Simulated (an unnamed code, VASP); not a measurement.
Two plane-wave programs on Sb

Contents of INCAR:

```
SYSTEM = Sb
  PREC = Accurate
  ENCUT = 520
  EDIFF = 1E-8
  ISMEAR = -1
  SIGMA = 0.03
  LREAL = .False.
  LASPH = .True.
  NELM = 80
  ALGO = Normal
  ISIF = 2
  LWAVE = .False.
  LCHARG = .False.
  GGA = CA
  LEFG = .True.
  NBANDS = 12
```

The input KPOINTS:

```
Automatic mesh
0
Gamma
  12 12 12
  0 0 0
```

The input POSCAR:

```
Sb
1.0
    2.1577452361      1.2457747929      3.7564386296
   -2.1577452361      1.2457747929      3.7564386296
    0.0000000000     -2.4915495857      3.7564386296
Sb
2
Direct
    0.2336400000      0.2336400000      0.2336400000
    0.7663600000      0.7663600000      0.7663600000
```

Input for the unnamed code:

```yaml
crystal:
  lattice:
    - [2.1577452361, 1.2457747929, 3.7564386296]
    - [-2.1577452361, 1.2457747929, 3.7564386296]
    - [0.0, -2.4915495857, 3.7564386296]
  atoms:
    - { symbol: Sb, position: [0.23364, 0.23364, 0.23364] }
    - { symbol: Sb, position: [0.76636, 0.76636, 0.76636] }
kpoints:
  mp_grid: { grid: [12, 12, 12] }
scf:
  occupations: { method: fermi_dirac, width: 0.03 }
hamiltonian:
  xc: lda
  pseudopotentials: { kind: paw }
output:
  forces: true
  stress: true
  eigenvalues: true
  efg: { contact_densities: true }
```

Change from the starting cell: volume scaled by 1.01, PAW files.

Alike in both runs: task electric field gradients; functional LDA; k mesh 12 × 12 × 12; occupations fermi-dirac, width 0.03 eV; no spin polarisation.

|  | VASP | unnamed code |
| --- | --- | --- |
| version | VASP 6.6.1 | unnamed code |
| potentials or method | VASP PAW LDA potentials, release 64 (Sb) | PAW with the unnamed code's default frozen-core files, scalar-relativistic |
| plane-wave cutoff (eV) | 520 | 420 |
| valence electrons in the cell | 10 | 30 |

|  | VASP | unnamed code | unnamed code less VASP |
| --- | --- | --- | --- |
| pressure (GPa) | -1.1 | -1.4 | -0.26 |
| traceless stress, the component that is largest in VASP (GPa) | -0.25 | -0.18 | +0.071 |
| rms of the force components (eV/Å) | 0.051 | 0.012 | -0.0386 |
| size of Vzz on the site where it differs most (V/Å²) | 43.1 | 46.6 | +3.47 |

LDA's correlation is that of Perdew and Zunger in VASP and of Perdew and Wang (1992) in the unnamed code. Atom by atom the forces differ by 0.039 eV/Å (rms over components). VASP's potentials hold 10 valence electrons a cell and the unnamed code's 30, so a difference there can come from the potentials and not from the codes.

Neither program's run includes spin-orbit coupling.

Time and hardware:

|  | unnamed code | VASP |
| --- | --- | --- |
| wall time | 11 s | not given |
| run on | 1 thread | 1 core |
| processor | Arm Neoverse V2 | Intel Xeon Platinum 8488C (Sapphire Rapids) |
| launch command | `dft run input.yaml --threads 1 --pin off --max-ram 3072MiB --backend cpu --events-out ev --progress --plain --runs-dir out` | `mpirun -np 1 vasp_std > vasp.out` |

Each time is that of a single run on a shared host, so it is rough. A run may also have computed things that aren't shown. The unnamed code was a development build. These times show the scale of the cost.
